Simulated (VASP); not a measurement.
Set up this calculation in VASP 6.6.1, as the native input.

```yaml
Task: single point
Functional: PBE
Potentials_or_basis: VASP PAW PBE potentials, release 64 (Sb, Ga_d, Bi_d)
Cutoff: 520 eV
k_mesh: 6 × 6 × 6
Occupations: fermi-dirac, width 0.02 eV
Spin: no spin polarisation
Dipole_correction: no
Further_INCAR_settings: ALGO = Normal; EDIFF = 1e-06; NBANDS = 56
```

The structure of Ga2BiSb lies in POSCAR:

```
Ga2BiSb
1.0
   -3.1652219892      3.1652219892      6.3276656379
    3.1652219892     -3.1652219892      6.3276656379
    3.1652219892      3.1652219892     -6.3276656379
Sb Ga Bi
2 4 2
Direct
    0.0000000000      0.0000000000      0.0000000000
    0.2500000000      0.7500000000      0.5000000000
    0.6250000000      0.6356651358      0.5106651358
    0.8856651358      0.3750000000      0.0106651358
    0.1250000000      0.1143348642      0.4893348642
    0.3643348642      0.8750000000     -0.0106651358
    0.5000000000      0.5000000000      0.0000000000
    0.7500000000      0.2500000000      0.5000000000
```

These files were run (other wordings do the same):

INCAR

```
SYSTEM = Ga2BiSb
ALGO = Normal
EDIFF = 1E-6
ENCUT = 520
GGA = PE
ISIF = 2
ISMEAR = -1
LASPH = .TRUE.
LCHARG = .FALSE.
LREAL = .FALSE.
LWAVE = .FALSE.
NBANDS = 56
NELM = 60
PREC = Accurate
SIGMA = 0.02
```

KPOINTS

```
k-points
0
G
  6 6 6
  0 0 0
```

Potentials or basis: VASP PAW PBE potentials, release 64 (Sb, Ga_d, Bi_d).

Command:

```sh
$ cat potpaw_PBE.64/Sb/POTCAR potpaw_PBE.64/Ga_d/POTCAR potpaw_PBE.64/Bi_d/POTCAR > POTCAR
$ mpirun -np 1 vasp_std > vasp.out
```

It gave:

```
Pressure               : 0.0 GPa
Band gap on the k mesh : zero (bands 46 and 47 overlap by 0.10 eV)
```

Caveat: spin-orbit coupling is left out, which moves the levels of the heavy elements.

Run time: 13 min on 1 thread of Intel Xeon 8481C, on a shared host, peak memory 0.72 GiB.
